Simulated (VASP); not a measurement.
# Zr2C (I4/mcm) in VASP: single point with PBE

Aim: the single point of Zr2C with PBE.

Program: VASP 6.6.1. These are calculated values, not measurements. Logs are shortened: lines on timing, memory, paths and dates and some standing lists are left out, and cuts for length are marked.

## 1. The cell of the first run

It takes space group I4/mcm (No. 140, tetragonal). Conventional cell: a = 5.942 Å, b = 5.942 Å, c = 5.182 Å, α = 90.00°, β = 90.00°, γ = 90.00°. Zr (site symmetry m2m) has 4 C at 2.55 Å and 11 Zr at 2.90 to 3.30 Å within 3.4 Å. Within 3.4 Å of C (site symmetry 422) lie 8 Zr at 2.55 Å and 2 C at 2.59 Å.

## 2. Single point, PBE

The input, INCAR:

```
SYSTEM = Zr2C
  PREC = Accurate
  ENCUT = 520
  EDIFF = 1E-6
  ISMEAR = 0
  SIGMA = 0.1
  LREAL = .False.
  LASPH = .True.
  NELM = 80
  ALGO = Normal
  ISIF = 2
  LWAVE = .False.
  LCHARG = .False.
  GGA = PE
  NBANDS = 37
```

The input, KPOINTS:

```
regular mesh
0
Gamma
  10 10 10
  0 0 0
```

The input, POSCAR:

```
Zr2C
1.0
   -2.9711492073      2.9711492073      2.5908620419
    2.9711492073     -2.9711492073      2.5908620419
    2.9711492073      2.9711492073     -2.5908620419
Zr C
4 2
Direct
    0.8276186251      0.6723813749      0.5000000000
    0.3276186251      0.8276186251      0.1552372502
    0.1723813749      0.3276186251      0.5000000000
    0.6723813749      0.1723813749      0.8447627498
    0.7500000000      0.7500000000      0.0000000000
    0.2500000000      0.2500000000      0.0000000000
```

Potentials or basis: VASP PAW PBE potentials, release 64 (Zr_sv, C).

Run with:

```bash
$ cat potpaw_PBE.64/Zr_sv/POTCAR potpaw_PBE.64/C/POTCAR > POTCAR
$ mpirun -np 1 vasp_std > vasp.out
```

OUTCAR:

```text
SYSTEM = Zr2C
   PREC = Accurate
   ENCUT = 520
   EDIFF = 1E-6
   ISMEAR = 0
   LREAL = .False.
   LASPH = .True.
   NELM = 80
   ISIF = 2
   GGA = PE

 ion  position               nearest neighbor table
   1  0.828  0.672  0.500-   6 2.55   5 2.55   5 2.55   6 2.55   3 2.90   3 2.90   3 2.90   4 3.11
                             2 3.11   2 3.11   4 3.11   4 3.30   2 3.30   4 3.30   2 3.30
   2  0.328  0.828  0.155-   5 2.55   6 2.55   6 2.55   5 2.55   4 2.90   4 2.90   4 2.90   3 3.11
                             1 3.11   1 3.11   3 3.11   1 3.30   3 3.30   1 3.30   3 3.30
   3  0.172  0.328  0.500-   5 2.55   6 2.55   6 2.55   5 2.55   1 2.90   1 2.90   1 2.90   2 3.11
                             2 3.11   4 3.11   4 3.11   4 3.30   2 3.30   2 3.30   4 3.30
   4  0.672  0.172  0.845-   6 2.55   5 2.55   5 2.55   6 2.55   2 2.90   2 2.90   2 2.90   1 3.11
                             3 3.11   1 3.11   3 3.11   1 3.30   3 3.30   3 3.30   1 3.30
   5  0.750  0.750  0.000-   2 2.55   3 2.55   1 2.55   2 2.55   4 2.55   1 2.55   4 2.55   3 2.55

   6  0.250  0.250  0.000-   1 2.55   2 2.55   2 2.55   3 2.55   4 2.55   3 2.55   1 2.55   4 2.55

  LATTYP: Found a body centered tetragonal cell.
 ALAT       =     5.9422984146
 C/A-ratio  =     0.8720067089

  Lattice vectors:

 A1 = (  -2.9711492073,   2.9711492073,   2.5908620419)
 A2 = (   2.9711492073,  -2.9711492073,   2.5908620419)
 A3 = (   2.9711492073,   2.9711492073,  -2.5908620419)

Analysis of symmetry for initial positions (statically):
=====================================================================
 Subroutine PRICEL returns:
 Original cell was already a primitive cell.

 Routine SETGRP: Setting up the symmetry group for a
 body centered tetragonal supercell.

 Subroutine GETGRP returns: Found 16 space group operations
 (whereof  8 operations were pure point group operations)
 out of a pool of 16 trial point group operations.

The static configuration has the point symmetry C_4h.
 The point group associated with its full space group is D_4h.

Analysis of symmetry for dynamics (positions and initial velocities):
=====================================================================
 Subroutine PRICEL returns:
 Original cell was already a primitive cell.

 Routine SETGRP: Setting up the symmetry group for a
 body centered tetragonal supercell.

 Subroutine GETGRP returns: Found 16 space group operations
 (whereof  8 operations were pure point group operations)
 out of a pool of 16 trial point group operations.

The dynamic configuration has the point symmetry C_4h.
 The point group associated with its full space group is D_4h.

 Subroutine INISYM returns: Found 16 space group operations
 (whereof  8 operations are pure point group operations),
 and found     1 'primitive' translations

----------------------------------------------------------------------------------------

                                     Primitive cell

  volume of cell :      91.4857

  direct lattice vectors                    reciprocal lattice vectors
    -2.971149207  2.971149207  2.590862042     0.000000000  0.168285052  0.192985961
     2.971149207 -2.971149207  2.590862042     0.168285052  0.000000000  0.192985961
     2.971149207  2.971149207 -2.590862042     0.168285052  0.168285052  0.000000000

  length of vectors
     4.936397608  4.936397608  4.936397608     0.256053588  0.256053588  0.237991003

  position of ions in fractional coordinates (direct lattice)
     0.827618625  0.672381375  0.500000000
     0.327618625  0.827618625  0.155237250
     0.172381375  0.327618625  0.500000000
     0.672381375  0.172381375  0.844762750
     0.750000000  0.750000000  0.000000000
     0.250000000  0.250000000  0.000000000

  ion indices of the primitive-cell ions
   primitive index   ion index
                 1           1
                 2           2
                 3           3
                 4           4
                 5           5
                 6           6

----------------------------------------------------------------------------------------

 KPOINTS: regular mesh

Automatic generation of k-mesh.
 Grid dimensions read from file:
 generate k-points for:   10   10   10

 Generating k-lattice:

  Cartesian coordinates                     Fractional coordinates (reciprocal lattice)
     0.000000000  0.016828505  0.019298596     0.100000000 -0.000000000  0.000000000
     0.016828505  0.000000000  0.019298596    -0.000000000  0.100000000  0.000000000
     0.016828505  0.016828505  0.000000000     0.000000000  0.000000000  0.100000000

  Length of vectors
     0.025605359  0.025605359  0.023799100

  Shift w.r.t. Gamma in fractional coordinates (k-lattice)
     0.000000000  0.000000000  0.000000000

 Subroutine IBZKPT returns following result:
 ===========================================

 Found    102 irreducible k-points:

 Following reciprocal coordinates:
            Coordinates               Weight
  0.000000  0.000000  0.000000      1.000000
  0.100000  0.000000 -0.000000      8.000000
  0.200000  0.000000 -0.000000      8.000000
  0.300000  0.000000  0.000000      8.000000
  0.400000 -0.000000  0.000000      8.000000
  0.500000 -0.000000  0.000000      4.000000
[... 16 lines left out ...]
  0.300000  0.300000  0.000000      8.000000
  0.400000  0.300000  0.000000     16.000000
 [... further k-points ...]
   k-points           NKPTS =    102   k-points in BZ     NKDIM =    102   number of bands    NBANDS=     37
   number of dos      NEDOS =    301   number of ions     NIONS =      6
   total plane-waves  NPLWV =  64000
   dimension x,y,z NGX =    40 NGY =   40 NGZ =   40
   dimension x,y,z NGXF=    80 NGYF=   80 NGZF=   80
   ions per type =               4   2
   NGX,Y,Z   is equivalent  to a cutoff of  13.47, 13.47, 13.47 a.u.
   NGXF,Y,Z  is equivalent  to a cutoff of  26.94, 26.94, 26.94 a.u.
 SYSTEM =  Zr2C
   PREC   = accura    normal or accurate (medium, high low for compatibility)
   ISTART =      0    job   : 0-new  1-cont  2-samecut
   ICHARG =      2    charge: 1-file 2-atom 10-const
   ISPIN  =      1    spin polarized calculation?
   LNONCOLLINEAR =      F non collinear calculations
   LSORBIT =      F    spin-orbit coupling
   LASPH  =      T    aspherical Exc in radial PAW
   ENCUT  =  520.0 eV  38.22 Ry    6.18 a.u.   9.18  9.18  9.18*2*pi/ulx,y,z
   NELM   =     80;   NELMIN=  2; NELMDL= -5     # of ELM steps
   EDIFF  = 0.1E-05   stopping-criterion for ELM
   LREAL  =      F    real-space projection
   EDIFFG = 0.1E-04   stopping-criterion for IOM
   NSW    =      0    number of steps for IOM
   IBRION =     -1    ionic relax: 0-MD 1-quasi-New 2-CG
   NFREE  =      0    steps in history (QN), initial steepest desc. (CG)
   ISIF   =      2    stress and relaxation
   ISYM   =      2    0-nonsym 1-usesym 2-fastsym
   POTIM  = 0.5000    time-step for ionic-motion
   TEBEG  =    0.0;   TEEND  =   0.0 temperature during run
   PSTRESS=    0.0 pullay stress
   NELECT =      56.0000    total number of electrons
   NUPDOWN=      -1.0000    fix difference up-down
   EMIN   =  10.00;   EMAX   =-10.00  energy-range for DOS
   EFERMI =   0.00;   METHOD = LEGACY
   ISMEAR =     0;   SIGMA  =   0.10  broadening in eV -4-tet -1-fermi 0-gaus
   EFERMI_NEDOS =   21; number of points for ismear=-14 and -15
   IALGO  =     38    algorithm
   IMIX   =      4    mixing-type and parameters
     AMIX     =   0.40;   BMIX     =  1.00
     AMIX_MAG =   1.60;   BMIX_MAG =  1.00
  volume/ion in A,a.u.               =      15.25       102.90
  Fermi-wavevector in a.u.,A,eV,Ry     =   1.390016  2.626749 26.288418  1.932144
  Thomas-Fermi vector in A             =   2.513991
   LORBIT       =      0    0 simple, 1 ext, 2 COOP (PROOUT), +10 PAW based schemes
   GGA     = PE    functional components
   LHFCALC =     F    Hartree Fock is set to
   AEXX    =    0.0000 exact exchange contribution
   IVDW    =     0    specifies the selected vdW correction
   LEPSILON=     F    determine dielectric tensor
   LRPA    =     F    only Hartree local field effects (RPA)
 non-spin polarized calculation
 Gauss-broadening in eV      SIGMA  =   0.10
  energy-cutoff  :      520.00
  volume of cell :       91.49
 maximum number of plane-waves:      2489
 NGX is ok and might be reduce to    40
   NGX = 19   NGY = 19   NGZ = 19

 number of electron      56.0000000 magnetization

 Free energy of the ion-electron system (eV)
  ---------------------------------------------------
  ext. energy  EPLUGINS =         0.00000000
  ---------------------------------------------------
  free energy    TOTEN  =       -53.71274807 eV

  energy without entropy =      -53.69903195  energy(sigma->0) =      -53.70589001

 E-fermi :  10.1220     XC(G=0): -12.0746

 val. band max:       10.1099824050   @ k =  -0.3000  -0.4000   0.3000
 cond. band min:      10.1234113601   @ k =   0.4000   0.4000   0.0000
 fundamental gap:      0.0134289551
 Fermi energy:        10.1219752183

 k-point     1 :       0.0000    0.0000    0.0000
  band No.  band energies     occupation
      1     -38.1524      2.00000
      2     -37.9469      2.00000
      3     -37.8277      2.00000
      4     -37.8277      2.00000
      5     -16.6204      2.00000
      6     -16.5392      2.00000
[... 29 lines left out ...]
     36      13.8407      0.00000
     37      14.4740      0.00000

 k-point     2 :       0.1000    0.0000   -0.0000
  band No.  band energies     occupation
      1     -38.1439      2.00000
      2     -37.9460      2.00000
      3     -37.8338      2.00000
      4     -37.8315      2.00000
      5     -16.6377      2.00000
      6     -16.5591      2.00000
[... 29 lines left out ...]
     36      14.1398      0.00000
     37      14.2421      0.00000
[... 838 lines left out ...]
     36      14.1496      0.00000
     37      14.2820      0.00000

 k-point    24 :       0.4000    0.3000    0.0000
  band No.  band energies     occupation
      1     -38.0161      2.00000
      2     -37.9518      2.00000
      3     -37.9325      2.00000
      4     -37.8592      2.00000
      5     -16.7186      2.00000
      6     -16.5744      2.00000
[... 29 lines left out ...]
     36      14.2391      0.00000
     37      14.6773      0.00000

 [... further k-points ...]

------------------------ aborting loop because EDIFF is reached ----------------------------------------

  FORCE on cell =-STRESS in cart. coord.  units (eV):
  Direction    XX          YY          ZZ          XY          YZ          ZX
  --------------------------------------------------------------------------------------
  -------------------------------------------------------------------------------------
  Total        0.0758995      0.0758995      0.0767339      0.0000000     -0.0000000     -0.0000000
  in kB        1.3292182      1.3292182      1.3438316      0.0000000     -0.0000000     -0.0000000
  external PRESSURE =       1.3340894 kB  Pullay stress =       0.0000000 kB

 VOLUME and BASIS-vectors are now :
 -----------------------------------------------------------------------------
  energy-cutoff  :      520.00
  volume of cell :       91.49
      direct lattice vectors                 reciprocal lattice vectors
    -2.971149207  2.971149207  2.590862042     0.000000000  0.168285052  0.192985961
     2.971149207 -2.971149207  2.590862042     0.168285052  0.000000000  0.192985961
     2.971149207  2.971149207 -2.590862042     0.168285052  0.168285052  0.000000000

 POSITION                                       TOTAL-FORCE (eV/Angst)
 -----------------------------------------------------------------------------------
      1.02434      1.94681      2.59086        -0.002848      0.002848      0.000000
      1.94681     -1.02434      2.59086         0.002848      0.002848     -0.000000
      1.94681      1.02434      0.00000         0.002848     -0.002848      0.000000
      1.02434      3.99549      0.00000        -0.002848     -0.002848      0.000000
      0.00000      0.00000      3.88629        -0.000000     -0.000000      0.000000
      0.00000      0.00000      1.29543        -0.000000     -0.000000      0.000000
 -----------------------------------------------------------------------------------
    total drift:                               -0.000000     -0.000000      0.000000

  FREE ENERGIE OF THE ION-ELECTRON SYSTEM (eV)
  ---------------------------------------------------
  free  energy   TOTEN  =       -53.7127480745 eV

  energy  without entropy=      -53.6990319522  energy(sigma->0) =      -53.70589001
```

Run time: 7.3 min. Hardware: 1 thread of AMD EPYC 7R43 (Zen 3), shared host; peak memory 0.38 GiB.

Results:

```yaml
Free_energy: -53.7127 eV
Pressure: 0.1 GPa
Largest_force: 0.004 eV/Å
Band_gap_on_the_k_mesh: zero (bands 28 and 29 overlap by 0.95 eV)
```

Forces in eV/Å, atoms in the order of the input:
```
Zr  -0.003  0.003  0.000
Zr   0.003  0.003  0.000
Zr   0.003 -0.003  0.000
Zr  -0.003 -0.003  0.000
C    0.000  0.000  0.000
C    0.000  0.000  0.000
```

Levels at points of the mesh, in eV from the Fermi level:
| k point | band 26 | band 27 | band 28 | band 29 | band 30 | band 31 |
| --- | --- | --- | --- | --- | --- | --- |
| (0.00, 0.00, 0.00) | -1.00 | -1.00 | 0.18 | 0.74 | 1.21 | 2.46 |
| (0.50, 0.00, 0.00) | -1.17 | -0.82 | -0.82 | 0.65 | 0.65 | 1.91 |
| (0.50, 0.50, 0.00) | -1.13 | -0.98 | -0.10 | 0.66 | 1.88 | 2.07 |
| (0.50, 0.50, 0.50) | -0.06 | 0.41 | 0.41 | 0.66 | 0.94 | 1.36 |
